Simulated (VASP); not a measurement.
Crystal: BaTl.

```xyz
2
Lattice="0.0000 3.0388 3.0388 3.0388 0.0000 3.0388 3.0388 3.0388 0.0000" Properties=species:S:1:pos:R:3 pbc="T T T"
Ba    3.0388    3.0388    3.0388
Tl    0.0000    0.0000    0.0000
```

The cell was generated, and may not be a known phase.

* Program: VASP 6.6.1
* Task: relaxation of cell and atoms
* Functional: PBE
* Potentials or basis: VASP PAW PBE potentials, release 64 (Ba_sv, Tl_d)
* Cutoff: 500 eV
* k mesh: 6 × 6 × 6
* Occupations: gaussian, width 0.1 eV
* Spin: no spin polarisation

At the start: pressure 27.7 GPa; volume 28.06 Å³/atom.

Q: How do energy, volume and symmetry change on relaxing?

A: Over 4 steps the energy falls by 1105.1 meV/atom and the volume is 47.76 Å³/atom (+70.2 %); space group Fm-3m (No. 225, to 0.1 Å) before and after.

The path:
| step | energy change (eV) | largest force (eV/Å) | pressure (GPa) | volume (Å³) |
| --- | --- | --- | --- | --- |
| 1 | 0.0000 | 0.0000 | 27.67 | 56.12 |
| 2 | -2.1591 | 0.0000 | -1.46 | 105.41 |
| 3 | -2.2080 | 0.0000 | 0.39 | 93.27 |
| 4 | -2.2103 | 0.0000 | -0.06 | 95.52 |

Final structure:
```xyz
2
Lattice="0.0000 3.6282 3.6282 3.6282 0.0000 3.6282 3.6282 3.6282 0.0000" Properties=species:S:1:pos:R:3 pbc="T T T"
Ba    3.6282    3.6282    3.6282
Tl    3.6282    7.2564    3.6282
```

Caveat: the volume moved by over 15 % at a fixed basis, so the end points are rough.

The PBE cell relaxation behind this (2 atoms in its input) took 35 s (wall time) on one MPI rank of Intel Xeon 8481C. The command was `mpirun -np 1 vasp_std > vasp.out`. The host was shared, so the time is rough.
